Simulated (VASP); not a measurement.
# Zr4H: single point with PBE

Zr4H:

```
CELL_PARAMETERS angstrom
-2.91536 2.91536 2.91536
2.91536 -2.91536 2.91536
2.91536 2.91536 -2.91536
ATOMIC_POSITIONS crystal
Zr 0.00000 0.00000 0.50000
Zr 0.00000 0.50000 0.00000
Zr 0.50000 0.00000 0.00000
Zr 0.50000 0.50000 0.50000
H 0.00000 0.00000 0.00000
```

The cell was generated, and may not be a known phase.

```json
{
  "Program": "VASP 6.6.1",
  "Task": "single point",
  "Functional": "PBE",
  "Potentials or basis": "VASP PAW PBE potentials, release 64 (Zr_sv, H)",
  "Cutoff": "520 eV",
  "k mesh": "10 × 10 × 10",
  "Occupations": "gaussian, width 0.1 eV",
  "Spin": "no spin polarisation"
}
```

```
Pressure               : 0.0 GPa
Band gap on the k mesh : zero (an odd number of electrons rules out a gap without spin polarisation)
```

Levels at points of the mesh, in eV from the Fermi level:
```tsv
k point	band 22	band 23	band 24	band 25	band 26	band 27
(0.00, 0.00, 0.00)	-1.68	-0.31	-0.31	-0.31	3.10	3.10
(0.50, 0.00, 0.00)	-0.71	-0.15	0.07	0.17	0.56	0.71
(0.50, 0.50, 0.50)	-1.58	-1.58	-0.83	-0.83	-0.83	0.40
```

Wall time 78 s on 1 thread of Intel(R) Xeon(R) 6975P-C (Granite Rapids), on a shared host, peak memory 0.29 GiB.
